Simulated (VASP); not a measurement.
# InAs in VASP: notebook

Aim: see how the results for InAs move with the level of theory and the settings. Levels: PBE, RPBE+D3(BJ). Tasks: single point.

Program: VASP 6.6.1. These are calculated values, not measurements. Logs are shortened: lines on timing, memory, paths and dates and some standing lists are left out, and cuts for length are marked.

### Step 1. The cell of the first run

The typed cell holds 2 atoms: a = 4.069 Å, b = 4.069 Å, c = 4.069 Å, α = 60.00°, β = 60.00°, γ = 60.00°.

### Step 2. Single point, PBE

INCAR

```
SYSTEM = InAs
PREC = Accurate
ENCUT = 520
EDIFF = 1E-7
ISMEAR = 1
SIGMA = 0.05
LREAL = .False.
LASPH = .True.
NELM = 100
ALGO = Normal
ISIF = 2
LWAVE = .False.
LCHARG = .False.
GGA = PE
NBANDS = 16
```

KPOINTS

```
Automatic mesh
0
Gamma
  6 6 6
  0 0 0
```

POSCAR

```
InAs
1.0
    0.0000000000      2.8773040000      2.8773040000
    2.8773040000      0.0000000000      2.8773040000
    2.8773040000      2.8773040000      0.0000000000
In As
1 1
Direct
    0.5092550000      0.5068490000      0.4911690000
    0.0144310000      0.0004410000     -0.0032080000
```

Potentials or basis: VASP PAW PBE potentials, release 64 (In_d, As).

Started as:

```bash
$ cat potpaw_PBE.64/In_d/POTCAR potpaw_PBE.64/As/POTCAR > POTCAR
$ mpirun -np 1 vasp_std > vasp.out
```

OUTCAR:

```text
SYSTEM = InAs
   PREC = Accurate
   ENCUT = 520
   EDIFF = 1E-7
   ISMEAR = 1
   LREAL = .False.
   LASPH = .True.
   NELM = 100
   ISIF = 2
   GGA = PE

 ion  position               nearest neighbor table
   1  0.509  0.507  0.491-   2 2.85   2 2.87   2 2.88   2 2.88   2 2.88   2 2.91
   2  0.014  0.000  0.997-   1 2.85   1 2.87   1 2.88   1 2.88   1 2.88   1 2.91

  LATTYP: Found a face centered cubic cell.
 ALAT       =     5.7546080000

  Lattice vectors:

 A1 = (   0.0000000000,   2.8773040000,   2.8773040000)
 A2 = (   2.8773040000,   0.0000000000,   2.8773040000)
 A3 = (   2.8773040000,   2.8773040000,   0.0000000000)

Analysis of symmetry for initial positions (statically):
=====================================================================
 Subroutine PRICEL returns:
 Original cell was already a primitive cell.

 Routine SETGRP: Setting up the symmetry group for a
 face centered cubic supercell.

 Subroutine GETGRP returns: Found  1 space group operations
 (whereof  1 operations were pure point group operations)
 out of a pool of 48 trial point group operations.

The static configuration has the point symmetry C_1 .

Analysis of symmetry for dynamics (positions and initial velocities):
=====================================================================
 Subroutine PRICEL returns:
 Original cell was already a primitive cell.

 Routine SETGRP: Setting up the symmetry group for a
 face centered cubic supercell.

 Subroutine GETGRP returns: Found  1 space group operations
 (whereof  1 operations were pure point group operations)
 out of a pool of 48 trial point group operations.

The dynamic configuration has the point symmetry C_1 .

 Subroutine INISYM returns: Found  1 space group operations
 (whereof  1 operations are pure point group operations),
 and found     1 'primitive' translations

----------------------------------------------------------------------------------------

                                     Primitive cell

  volume of cell :      47.6417

  direct lattice vectors                    reciprocal lattice vectors
     0.000000000  2.877304000  2.877304000    -0.173773783  0.173773783  0.173773783
     2.877304000  0.000000000  2.877304000     0.173773783 -0.173773783  0.173773783
     2.877304000  2.877304000  0.000000000     0.173773783  0.173773783 -0.173773783

  length of vectors
     4.069122340  4.069122340  4.069122340     0.300985021  0.300985021  0.300985021

[... 74 lines left out ...]
   ISPIN  =      1    spin polarized calculation?
   LNONCOLLINEAR =      F non collinear calculations
   LSORBIT =      F    spin-orbit coupling
   LASPH  =      T    aspherical Exc in radial PAW
   ENCUT  =  520.0 eV  38.22 Ry    6.18 a.u.   7.57  7.57  7.57*2*pi/ulx,y,z
   NELM   =    100;   NELMIN=  2; NELMDL= -5     # of ELM steps
   EDIFF  = 0.1E-06   stopping-criterion for ELM
   LREAL  =      F    real-space projection
   EDIFFG = 0.1E-05   stopping-criterion for IOM
   NSW    =      0    number of steps for IOM
   IBRION =     -1    ionic relax: 0-MD 1-quasi-New 2-CG
   NFREE  =      0    steps in history (QN), initial steepest desc. (CG)
   ISIF   =      2    stress and relaxation
   ISYM   =      2    0-nonsym 1-usesym 2-fastsym
   POTIM  = 0.5000    time-step for ionic-motion
   TEBEG  =    0.0;   TEEND  =   0.0 temperature during run
   PSTRESS=    0.0 pullay stress
   NELECT =      18.0000    total number of electrons
   NUPDOWN=      -1.0000    fix difference up-down
   EMIN   =  10.00;   EMAX   =-10.00  energy-range for DOS
   EFERMI =   0.00;   METHOD = LEGACY
   ISMEAR =     1;   SIGMA  =   0.05  broadening in eV -4-tet -1-fermi 0-gaus
   EFERMI_NEDOS =   21; number of points for ismear=-14 and -15
   IALGO  =     38    algorithm
   IMIX   =      4    mixing-type and parameters
     AMIX     =   0.40;   BMIX     =  1.00
     AMIX_MAG =   1.60;   BMIX_MAG =  1.00
  volume/ion in A,a.u.               =      23.82       160.75
  Fermi-wavevector in a.u.,A,eV,Ry     =   1.183505  2.236499 19.057448  1.400683
  Thomas-Fermi vector in A             =   2.319738
   LORBIT       =      0    0 simple, 1 ext, 2 COOP (PROOUT), +10 PAW based schemes
   GGA     = PE    functional components
   LHFCALC =     F    Hartree Fock is set to
   AEXX    =    0.0000 exact exchange contribution
   IVDW    =     0    specifies the selected vdW correction
   LEPSILON=     F    determine dielectric tensor
   LRPA    =     F    only Hartree local field effects (RPA)
 non-spin polarized calculation
 Methfessel and Paxton  Order N= 1 SIGMA  =   0.05
  energy-cutoff  :      520.00
  volume of cell :       47.64
 maximum number of plane-waves:      1303
   NGX = 15   NGY = 15   NGZ = 15

 number of electron      17.9999997 magnetization

 Free energy of the ion-electron system (eV)
  ---------------------------------------------------
  ext. energy  EPLUGINS =         0.00000000
  ---------------------------------------------------
  free energy    TOTEN  =        -7.34148750 eV

  energy without entropy =       -7.34054139  energy(sigma->0) =       -7.34117213

 E-fermi :   5.9377     XC(G=0): -10.0941

 val. band max:        5.9073941736   @ k =  -0.1667   0.5000  -0.1667
 cond. band min:       5.9537703091   @ k =   0.0000   0.0000   0.3333
 fundamental gap:      0.0463761355
 Fermi energy:         5.9376948709

 k-point     1 :       0.0000    0.0000    0.0000
  band No.  band energies     occupation
      1      -8.3913      2.00000
      2      -8.3911      2.00000
      3      -8.3710      2.00000
      4      -8.3710      2.00000
      5      -8.3710      2.00000
      6      -6.1717      2.00000
[... 433 lines left out ...]
      3      -8.3806      2.00000
      4      -8.3378      2.00000
      5      -8.3264      2.00000
      6      -5.0999      2.00000
[... 8 lines left out ...]
     15      16.4092      0.00000
     16      16.7869      0.00000

 [... further k-points ...]
[... 5 lines left out ...]
  --------------------------------------------------------------------------------------
  -------------------------------------------------------------------------------------
  Total       -0.0113166      0.0210975     -0.0110622      0.0004436      0.0007271     -0.0000235
  in kB       -0.3805756      0.7095032     -0.3720182      0.0149188      0.0244520     -0.0007900
  external PRESSURE =      -0.0143635 kB  Pullay stress =       0.0000000 kB

 VOLUME and BASIS-vectors are now :
 -----------------------------------------------------------------------------
  energy-cutoff  :      520.00
  volume of cell :       47.64
      direct lattice vectors                 reciprocal lattice vectors
     0.000000000  2.877304000  2.877304000    -0.173773783  0.173773783  0.173773783
     2.877304000  0.000000000  2.877304000     0.173773783 -0.173773783  0.173773783
     2.877304000  2.877304000  0.000000000     0.173773783  0.173773783 -0.173773783

 POSITION                                       TOTAL-FORCE (eV/Angst)
 -----------------------------------------------------------------------------------
      2.87160      2.87852      2.92364        -0.004909      0.066518     -0.007551
      2.86934      2.90960      0.04279         0.004909     -0.066518      0.007551
 -----------------------------------------------------------------------------------
    total drift:                               -0.000271     -0.000013     -0.000080

  FREE ENERGIE OF THE ION-ELECTRON SYSTEM (eV)
  ---------------------------------------------------
  free  energy   TOTEN  =        -7.3414874998 eV

  energy  without entropy=       -7.3405413924  energy(sigma->0) =       -7.34117213
```

Run time: 80 s. Hardware: 1 thread of Intel Xeon 6975P-C, shared host; peak memory 0.23 GiB.

What came out:

```yaml
Free_energy: -7.3415 eV
Pressure: 0.0 GPa
Largest_force: 0.067 eV/Å
Band_gap_on_the_k_mesh: zero (band 9 reaches 6.30 eV, above the bottom of band 10 at 3.70 eV)
```

Forces on the atoms (eV/Å):
```
In  -0.005  0.067 -0.008
As   0.005 -0.067  0.008
```

Stress tensor (GPa, compression positive):
```
-0.04  0.00  0.00
 0.00  0.07  0.00
 0.00  0.00 -0.04
```

Caveat: spin-orbit coupling is left out, which moves the levels of the heavy elements.

### Step 3. Single point, PBE

INCAR

```
ALGO = Normal
EDIFF = 1E-7
ENCUT = 520
GGA = PE
ISIF = 2
ISMEAR = -1
LASPH = True
LCHARG = False
LREAL = False
LWAVE = False
NBANDS = 16
NELM = 60
PREC = Accurate
SIGMA = 0.04
```

KPOINTS

```
k-points
0
Gamma
  5 5 5
```

POSCAR

```
InAs
1.0
    0.0000000000      2.8773040000      2.8773040000
    2.8773040000      0.0000000000      2.8773040000
    2.8773040000      2.8773040000      0.0000000000
In As
1 1
Direct
    0.5000000000      0.5000000000      0.5000000000
    0.0000000000      0.0000000000      0.0000000000
```

Potentials or basis: VASP PAW PBE potentials, release 64 (In_d, As).

Started as:

```bash
$ cat potpaw_PBE.64/In_d/POTCAR potpaw_PBE.64/As/POTCAR > POTCAR
$ mpirun -np 1 vasp_std > vasp.out
```

Run time: 6.9 s. Hardware: 1 thread of Intel Xeon Platinum 8488C (Sapphire Rapids), shared host; peak memory 0.16 GiB.

The run converged. Its results:

```yaml
Free_energy: -7.3007 eV
Pressure: 0.1 GPa
Band_gap_on_the_k_mesh: zero (band 9 reaches 6.29 eV, above the bottom of band 10 at 3.88 eV)
```

Levels at points of the mesh, in eV from the Fermi level:
```tsv
k point	band 6	band 7	band 8	band 9	band 10	band 11	band 12	band 13
(0.00, 0.00, 0.00)	-12.23	-0.80	-0.33	-0.33	-0.33	7.02	7.02	7.02
```

Caveat: the k points lie up to 0.38 Å⁻¹ apart; spin-orbit coupling is left out, which moves the levels of the heavy elements.

### Step 4. Single point, RPBE+D3(BJ)

This run uses another cell than the first one, of 19.12 Å³/atom, 0.803 times its volume.

INCAR

```
SYSTEM = InAs
PREC = Accurate
ENCUT = 520
EDIFF = 1E-7
ISMEAR = -1
SIGMA = 0.05
LREAL = .False.
LASPH = .True.
NELM = 60
ALGO = Normal
ISIF = 2
LWAVE = .False.
LCHARG = .False.
GGA = RP
IVDW = 12
NBANDS = 16
```

KPOINTS

```
regular mesh
0
Gamma
  8 8 8
  0 0 0
```

POSCAR

```
InAs
1.0
    0.0000000000      2.6738672747      2.6738672747
    2.6738672747      0.0000000000      2.6738672747
    2.6738672747      2.6738672747      0.0000000000
In As
1 1
Direct
    0.5000000000      0.5000000000      0.5000000000
    0.0000000000      0.0000000000      0.0000000000
```

Started as:

```bash
$ cat potpaw_PBE.64/In_d/POTCAR potpaw_PBE.64/As/POTCAR > POTCAR
$ mpirun -np 1 vasp_std > vasp.out
```

Run time: 25 s. Hardware: 1 thread of Intel Xeon 8259CL, shared host; peak memory 0.17 GiB.

It converged, with:

* Free energy: -10.8322 eV
* Pressure: 0.2 GPa
* Band gap on the k mesh: zero (band 9 reaches 9.21 eV, above the bottom of band 10 at 6.11 eV)
* Dispersion energy per atom: -2.465 eV

Levels at points of the mesh, in eV from the Fermi level:
```
           k point  band 6  band 7  band 8  band 9  band 10  band 11  band 12  band 13
(0.00, 0.00, 0.00)  -13.89   -0.44   -0.44   -0.44     1.12     7.25     7.25     7.25
(0.50, 0.00, 0.00)  -11.47   -7.85    0.16    0.16     2.24     3.24     3.24     5.88
(0.50, 0.50, 0.00)   -9.84   -6.26   -3.11   -3.11    -2.75     3.37    11.05    11.05
```

Caveat: the PAW data sets were made with another functional, which shifts forces and pressure a little; spin-orbit coupling is left out, which moves the levels of the heavy elements; pairwise dispersion overbinds metals, which lowers pressure and volume.

### Step 5. Summary

| level | cell | k mesh | smearing | gap on the mesh (eV) | pressure (GPa) |
| --- | --- | --- | --- | --- | --- |
| PBE | a = 4.069 Å, angles 60.0°, 2 atoms | 6 × 6 × 6 | methfessel-paxton 0.05 eV | none | 0.0 |
| PBE | a = 4.069 Å, angles 60.0°, 2 atoms | 5 × 5 × 5 | fermi-dirac 0.04 eV | none | 0.1 |
| RPBE+D3(BJ) | a = 3.781 Å, angles 60.0°, 2 atoms | 8 × 8 × 8 | fermi-dirac 0.05 eV | none | 0.2 |

Alike in all rows: task single point; potentials or basis VASP PAW PBE potentials, release 64 (In_d, As); no spin polarisation; cutoff (eV) 520.

Caveats: some runs use coarse meshes; spin-orbit coupling is left out, which moves the levels of the heavy elements; the PAW data sets were made with another functional, which shifts forces and pressure a little (some runs); pairwise dispersion overbinds metals, which lowers pressure and volume (some runs).

Absolute energies hang on the potentials; compare differences alone.
